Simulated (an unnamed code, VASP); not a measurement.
# TaS2: VASP beside the unnamed code

```xyz
3
Lattice="3.2742 0.0000 0.0000 -1.6371 2.8356 0.0000 0.0000 0.0000 24.5200" Properties=species:S:1:pos:R:3 pbc="T T T"
S     1.6371    0.9452    7.8452
S     1.6371    0.9452   10.9673
Ta    0.0000    1.8904    9.4148
```

Alike in both runs: task single point; functional PBEsol; dispersion D3(BJ); k mesh 12 × 12 × 1; occupations gaussian, width 0.04 eV; no spin polarisation.

|  | VASP | unnamed code |
| --- | --- | --- |
| version | VASP 6.6.1 | unnamed code |
| potentials or method | VASP PAW PBE potentials, release 64 (S, Ta_pv), cutoff 400 eV | scalar-relativistic, plane waves, PAW |
| valence electrons in the cell | 23 | 25 |

```csv
,VASP,unnamed code,unnamed code less VASP
gap on the k mesh at the Fermi level (eV),none,none,-
rms of the force components (eV/Å),0.089,0.087,-0.0023
```

VASP's potentials were made for PBE, not for PBEsol, and the unnamed code warns of the same on its side. A gap of «none» marks a metal or a gap that the smearing closes. VASP's potentials hold 23 valence electrons a cell and the unnamed code's 25, so a difference there can come from the potentials and not from the codes. The unnamed code's warnings: xc potential rough in thin density.

Neither program's run includes spin-orbit coupling.

Time and hardware:

- unnamed code: 9.5 s of wall time on 2 threads of an Intel Xeon Platinum 8259CL (Skylake/Cascade Lake), started by `dft run input.yaml --threads 2 --pin off --max-ram 5120MiB --backend cpu --events-out ev --progress --plain --runs-dir out`.

Each time is that of a single run on a host shared with other jobs, which can slow it. A time includes anything else that the run computed. The unnamed code was a development build.
